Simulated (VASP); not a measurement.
# NbSi (Pm-3m) in VASP: a series of runs, part 3 of 3

VASP 6.6.1. Earlier steps stand in the parts before.

**5. Relaxation of cell and atoms, PBE-based screened hybrid with 25 % exact exchange**

This run uses another cell than the first one, of 15.72 Å³/atom.

POSCAR

```
NbSi
1.0
    3.1564400000      0.0000000000      0.0000000000
    0.0000000000      3.1564400000      0.0000000000
    0.0000000000      0.0000000000      3.1564400000
Nb Si
1 1
Direct
    0.0000000000      0.0000000000      0.0000000000
    0.5000000000      0.5000000000      0.5000000000
```

INCAR.step1

```
SYSTEM = NbSi
PREC = Accurate
ENCUT = 500
EDIFF = 1E-5
ISMEAR = -1
SIGMA = 0.05
LREAL = .FALSE.
LASPH = .TRUE.
NELM = 120
ALGO = Normal
LWAVE = .TRUE.
LCHARG = .FALSE.
GGA = PE
NBANDS = 16
GGA_COMPAT = .FALSE.
IBRION = 2
ISIF = 3
EDIFFG = -0.005
NELMIN = 4
NSW = 100
```

INCAR.step2

```
SYSTEM = NbSi
PREC = Accurate
ENCUT = 500
EDIFF = 1E-7
ISMEAR = -1
SIGMA = 0.05
LREAL = .FALSE.
LASPH = .TRUE.
NELM = 120
ALGO = Normal
ISIF = 3
LWAVE = .FALSE.
LCHARG = .FALSE.
GGA = PE
LHFCALC = .TRUE.
AEXX = 0.25
HFSCREEN = 0.3
PRECFOCK = Normal
IBRION = 2
NSW = 60
EDIFFG = -0.01
ISTART = 1
GGA_COMPAT = .FALSE.
NELMIN = 4
```

KPOINTS

```
regular mesh
0
G
  4 4 4
  0 0 0
```

Potentials or basis: VASP PAW PBE potentials, release 64 (Nb_sv, Si).

On the command line:

```console
$ cat potpaw_PBE.64/Nb_sv/POTCAR potpaw_PBE.64/Si/POTCAR > POTCAR
$ cp INCAR.step1 INCAR
$ mpirun -np 1 vasp_std > vasp.out
$ cp INCAR.step2 INCAR
$ mpirun -np 1 vasp_std > vasp.out
```

OUTCAR:

```text
SYSTEM = NbSi
   PREC = Accurate
   ENCUT = 500
   EDIFF = 1E-7
   ISMEAR = -1
   LREAL = .FALSE.
   LASPH = .TRUE.
   NELM = 120
   ISIF = 3
   GGA = PE
   LHFCALC = .TRUE.
   AEXX = 0.25
   HFSCREEN = 0.3
   PRECFOCK = Normal
   IBRION = 2
   NSW = 60
   EDIFFG = -0.01
   ISTART = 1
   NELMIN = 4

 ion  position               nearest neighbor table
   1  0.000  0.000  0.000-   2 2.73   2 2.73   2 2.73   2 2.73   2 2.73   2 2.73   2 2.73   2 2.73

   2  0.500  0.500  0.500-   1 2.73   1 2.73   1 2.73   1 2.73   1 2.73   1 2.73   1 2.73   1 2.73

  LATTYP: Found a simple cubic cell.
 ALAT       =     3.1564400000

  Lattice vectors:

 A1 = (   3.1564400000,   0.0000000000,   0.0000000000)
 A2 = (   0.0000000000,   3.1564400000,   0.0000000000)
 A3 = (   0.0000000000,   0.0000000000,   3.1564400000)

Analysis of symmetry for initial positions (statically):
=====================================================================
 Subroutine PRICEL returns:
 Original cell was already a primitive cell.

 Routine SETGRP: Setting up the symmetry group for a
 simple cubic supercell.

 Subroutine GETGRP returns: Found 48 space group operations
 (whereof 48 operations were pure point group operations)
 out of a pool of 48 trial point group operations.

The static configuration has the point symmetry O_h .

Analysis of symmetry for dynamics (positions and initial velocities):
=====================================================================
 Subroutine PRICEL returns:
 Original cell was already a primitive cell.

 Routine SETGRP: Setting up the symmetry group for a
 simple cubic supercell.

 Subroutine GETGRP returns: Found 48 space group operations
 (whereof 48 operations were pure point group operations)
 out of a pool of 48 trial point group operations.

The dynamic configuration has the point symmetry O_h .

 Subroutine INISYM returns: Found 48 space group operations
 (whereof 48 operations are pure point group operations),
 and found     1 'primitive' translations

----------------------------------------------------------------------------------------

                                     Primitive cell

  volume of cell :      31.4480

  direct lattice vectors                    reciprocal lattice vectors
     3.156440000  0.000000000  0.000000000     0.316812612  0.000000000  0.000000000
     0.000000000  3.156440000  0.000000000     0.000000000  0.316812612  0.000000000
     0.000000000  0.000000000  3.156440000     0.000000000  0.000000000  0.316812612

  length of vectors
     3.156440000  3.156440000  3.156440000     0.316812612  0.316812612  0.316812612

  position of ions in fractional coordinates (direct lattice)
     0.000000000  0.000000000  0.000000000
     0.500000000  0.500000000  0.500000000

  ion indices of the primitive-cell ions
   primitive index   ion index
                 1           1
                 2           2

----------------------------------------------------------------------------------------

 KPOINTS: regular mesh

Automatic generation of k-mesh.
 Grid dimensions read from file:
 generate k-points for:    4    4    4

 Generating k-lattice:

  Cartesian coordinates                     Fractional coordinates (reciprocal lattice)
     0.079203153  0.000000000  0.000000000     0.250000000  0.000000000  0.000000000
     0.000000000  0.079203153  0.000000000     0.000000000  0.250000000  0.000000000
     0.000000000  0.000000000  0.079203153     0.000000000  0.000000000  0.250000000

  Length of vectors
     0.079203153  0.079203153  0.079203153

  Shift w.r.t. Gamma in fractional coordinates (k-lattice)
     0.000000000  0.000000000  0.000000000

 Subroutine IBZKPT returns following result:
 ===========================================

 Found     10 irreducible k-points:

 Following reciprocal coordinates:
            Coordinates               Weight
  0.000000  0.000000  0.000000      1.000000
  0.250000  0.000000  0.000000      6.000000
  0.500000  0.000000  0.000000      3.000000
  0.250000  0.250000  0.000000     12.000000
  0.500000  0.250000  0.000000     12.000000
  0.500000  0.500000  0.000000      3.000000
  0.250000  0.250000  0.250000      8.000000
  0.500000  0.250000  0.250000     12.000000
  0.500000  0.500000  0.250000      6.000000
  0.500000  0.500000  0.500000      1.000000
   k-points           NKPTS =     10   k-points in BZ     NKDIM =     64   number of bands    NBANDS=     12
   number of dos      NEDOS =    301   number of ions     NIONS =      2
   total plane-waves  NPLWV =  13824
   dimension x,y,z NGX =    24 NGY =   24 NGZ =   24
   dimension x,y,z NGXF=    48 NGYF=   48 NGZF=   48
   ions per type =               1   1
   NGX,Y,Z   is equivalent  to a cutoff of  12.64, 12.64, 12.64 a.u.
   NGXF,Y,Z  is equivalent  to a cutoff of  25.28, 25.28, 25.28 a.u.
 SYSTEM =  NbSi
   PREC   = accura    normal or accurate (medium, high low for compatibility)
   ISTART =      1    job   : 0-new  1-cont  2-samecut
   ICHARG =      0    charge: 1-file 2-atom 10-const
   ISPIN  =      1    spin polarized calculation?
   LNONCOLLINEAR =      F non collinear calculations
   LSORBIT =      F    spin-orbit coupling
   LASPH  =      T    aspherical Exc in radial PAW
   ENCUT  =  500.0 eV  36.75 Ry    6.06 a.u.   5.75  5.75  5.75*2*pi/ulx,y,z
   NELM   =    120;   NELMIN=  4; NELMDL=  0     # of ELM steps
   EDIFF  = 0.1E-06   stopping-criterion for ELM
   LREAL  =      F    real-space projection
   EDIFFG = -.1E-01   stopping-criterion for IOM
   NSW    =     60    number of steps for IOM
   IBRION =      2    ionic relax: 0-MD 1-quasi-New 2-CG
   NFREE  =      1    steps in history (QN), initial steepest desc. (CG)
   ISIF   =      3    stress and relaxation
   ISYM   =      3    0-nonsym 1-usesym 2-fastsym
   POTIM  = 0.5000    time-step for ionic-motion
   TEBEG  =    0.0;   TEEND  =   0.0 temperature during run
   PSTRESS=    0.0 pullay stress
   NELECT =      17.0000    total number of electrons
   NUPDOWN=      -1.0000    fix difference up-down
   EMIN   =  10.00;   EMAX   =-10.00  energy-range for DOS
   EFERMI =   0.00;   METHOD = LEGACY
   ISMEAR =    -1;   SIGMA  =   0.05  broadening in eV -4-tet -1-fermi 0-gaus
   EFERMI_NEDOS =   21; number of points for ismear=-14 and -15
   IALGO  =     38    algorithm
   IMIX   =      1    mixing-type and parameters
     AMIX     =   0.40;   BMIX     =  1.00
     AMIX_MAG =   1.60;   BMIX_MAG =  1.00
  volume/ion in A,a.u.               =      15.72       106.11
  Fermi-wavevector in a.u.,A,eV,Ry     =   1.333604  2.520146 24.197961  1.778500
  Thomas-Fermi vector in A             =   2.462450
   LORBIT       =      0    0 simple, 1 ext, 2 COOP (PROOUT), +10 PAW based schemes
   GGA     = PE    functional components
   LHFCALC =     T    Hartree Fock is set to
   PRECFOCK=normal    Normal, Fast or Accurate (Low or Medium for compatibility)
   ENCUT4O =  -1.0   cutoff for four orbital integrals eV
   NKREDX  =     1    reduce k-point grid by
   NKREDY  =     1    reduce k-point grid by
   NKREDZ  =     1    reduce k-point grid by
   AEXX    =    0.2500 exact exchange contribution
   HFSCREEN=    0.3000 screening length (either q_TF or 0.3 A-1)
   HFSCREENC=   0.3000 screening length for correlation (either q_TF or 0.3 A-1)
   ENCUTFOCK=  -1.0 apply spherical cutoff to Coloumb kernel
   IVDW    =     0    specifies the selected vdW correction
   LEPSILON=     F    determine dielectric tensor
   LRPA    =     F    only Hartree local field effects (RPA)
 conjugate gradient relaxation of ions
 non-spin polarized calculation
  energy-cutoff  :      500.00
  volume of cell :       31.45
 maximum number of plane-waves:       840
 NGX is ok and might be reduce to    24

--------------------------------------- Ionic step        1  -------------------------------------------

 number of electron      17.0000003 magnetization

 Free energy of the ion-electron system (eV)
  ---------------------------------------------------
  ext. energy  EPLUGINS =         0.00000000
  ---------------------------------------------------
  free energy    TOTEN  =       -17.67448171 eV

  energy without entropy =      -17.64422645  energy(sigma->0) =      -17.65935408

------------------------ aborting loop because EDIFF is reached ----------------------------------------

  FORCE on cell =-STRESS in cart. coord.  units (eV):
  Direction    XX          YY          ZZ          XY          YZ          ZX
  --------------------------------------------------------------------------------------
  -------------------------------------------------------------------------------------
  Total       -0.2359958     -0.2359958     -0.2359958     -0.0000000     -0.0000000      0.0000000
  in kB      -12.0232591    -12.0232591    -12.0232591     -0.0000000     -0.0000000      0.0000000
  external PRESSURE =     -12.0232591 kB  Pullay stress =       0.0000000 kB
[... 57 lines left out ...]
  energy  without entropy=      -17.6424553301  energy(sigma->0) =      -17.65786953

--------------------------------------- Ionic step        3  -------------------------------------------

 number of electron      17.0000003 magnetization

 Free energy of the ion-electron system (eV)
  ---------------------------------------------------
  ext. energy  EPLUGINS =         0.00000000
  ---------------------------------------------------
  free energy    TOTEN  =       -17.67526949 eV

  energy without entropy =      -17.64480306  energy(sigma->0) =      -17.66003628

 E-fermi :  11.2675     XC(G=0): -10.0663

 val. band max:       11.1514488225   @ k =   0.2500   0.0000   0.0000
 cond. band min:      11.2849032090   @ k =   0.2500   0.2500   0.0000
 fundamental gap:      0.1334543865
 Fermi energy:        11.2675315833

 k-point     1 :       0.0000    0.0000    0.0000
  band No.  band energies     occupation
      1     -47.1041      2.00000
      2     -21.6043      2.00000
      3     -21.6043      2.00000
      4     -21.6043      2.00000
      5      -1.2220      2.00000
      6       8.1239      2.00000
      7       8.1239      2.00000
      8      13.8896      0.00000
      9      13.8896      0.00000
     10      13.9328      0.00000
     11      13.9328      0.00000
     12      13.9328      0.00000
[... 162 lines left out ...]
  FREE ENERGIE OF THE ION-ELECTRON SYSTEM (eV)
  ---------------------------------------------------
  free  energy   TOTEN  =       -17.6752694931 eV

  energy  without entropy=      -17.6448030579  energy(sigma->0) =      -17.66003628

 reached required accuracy - stopping structural energy minimisation
```

It took 32 min on 1 thread of Intel Xeon 8259CL, shared host; peak memory 0.25 GiB.

What came out:

* Free energy: -17.6753 eV
* Relaxed volume: 15.62 Å³/atom
* Relaxed cell: a = 3.149 Å, b = 3.149 Å, c = 3.149 Å, α = 90.00°, β = 90.00°, γ = 90.00°
* Space group after relaxing (to 0.1 Å): Pm-3m (No. 221)
* Energy gained by relaxing: 0.4 meV/atom
* Ionic steps: 3
* Pressure after relaxing: 0.0 GPa
* Band gap on the k mesh: zero (an odd number of electrons rules out a gap without spin polarisation)

The path:
```tsv
step	energy change (eV)	largest force (eV/Å)	pressure (GPa)	volume (Å³)
1	0.0000	0.0000	-1.20	31.45
2	0.0012	0.0000	1.97	30.91
3	-0.0008	0.0000	0.01	31.24
```

Final structure:
```xyz
2
Lattice="3.1495 0.0000 0.0000 0.0000 3.1495 0.0000 0.0000 0.0000 3.1495" Properties=species:S:1:pos:R:3 pbc="T T T"
Nb    0.0000    0.0000    0.0000
Si    1.5747    1.5747    1.5747
```

Caveat: the k points lie up to 0.50 Å⁻¹ apart in the final cell, too coarse for converged energies and pressures of a metal; the PAW data sets were made with another functional, which shifts forces and pressure a little; an odd number of electrons without spin polarisation forces a metal; a magnetic or distorted state may lie lower.

**6. Summary**

| task | level | cell | cutoff (eV) | screening parameter | gap on the mesh (eV) | pressure (GPa) |
| --- | --- | --- | --- | --- | --- | --- |
| single point | PBE-based screened hybrid with 25 % exact exchange | a = 3.152 Å, 2 atoms | 400 | 0.3 1/Å | none | -0.7 |
| single point | PBEsol-based screened hybrid with 25 % exact exchange | a = 3.156 Å, 2 atoms | 400 | 0.207 1/Å | none | -4.8 |
| single point | r2SCAN0 | a = 3.156 Å, 2 atoms | 440 | - | none | -3.1 |
| relaxation of cell and atoms | PBE-based screened hybrid with 25 % exact exchange | relaxed from a = 3.156 Å, 2 atoms | 500 | 0.3 1/Å | none | 0.0 |

Alike in all rows: potentials or basis VASP PAW PBE potentials, release 64 (Nb_sv, Si); no spin polarisation; k mesh 4 × 4 × 4; smearing fermi-dirac 0.05 eV.

Caveats: all runs use coarse meshes; the PAW data sets were made with another functional, which shifts forces and pressure a little; an odd number of electrons without spin polarisation forces a metal; a magnetic or distorted state may lie lower.

Total energies depend on the potentials used, so only differences within one code and one set of settings carry meaning.

The gap in the log of VASP goes by the Fermi energy; the results here count the filled bands.